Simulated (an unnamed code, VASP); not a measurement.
## Two plane-wave programs on ZnSe

```
Zn Se
1.0
     0.00000    3.26366    2.72063
     2.72063    0.00000    2.72063
     2.72063    3.26366    0.00000
Zn Se
1 1
Direct
  0.00000 0.00000 0.00000
  0.75000 0.75000 0.75000
```

Alike in both runs: task single point; functional LDA; k mesh 10 × 10 × 10; occupations gaussian, width 0.05 eV; no spin polarisation.

```csv
,VASP,unnamed code
version,VASP 6.6.1,unnamed code
potentials or method,"VASP PAW LDA potentials, release 64 (Zn, Se), cutoff 520 eV","scalar-relativistic, plane waves, PAW"
valence electrons in the cell,18,28
```

VASP gave:

```
gap on the k mesh at the Fermi level (eV)                     : 0.37
least direct gap on the mesh (eV)                             : 0.37
pressure (GPa)                                                : -6.4
traceless stress, the component that is largest in VASP (GPa) : -6.20
```

What did the unnamed code give for the same quantities?

gap on the k mesh at the Fermi level (eV): 0.33; least direct gap on the mesh (eV): 0.33; pressure (GPa): -6.6; traceless stress, the component that is largest in VASP (GPa): -6.23.

LDA's correlation is that of Perdew and Zunger in VASP and of Perdew and Wang (1992) in the unnamed code. VASP's potentials hold 18 valence electrons a cell and the unnamed code's 28, so a difference there can come from the potentials and not from the codes.

Cost of the runs:

- unnamed code: 7.4 s of wall time on 1 thread of an Intel Xeon 6975P-C (Granite Rapids), started by `dft run input.yaml --threads 1 --pin off --max-ram 2048MiB --backend cpu --events-out ev --progress --plain --runs-dir out`.

Each run was timed once on a shared host, so it is rough. A time includes anything else that the run computed. The unnamed code was a development build.
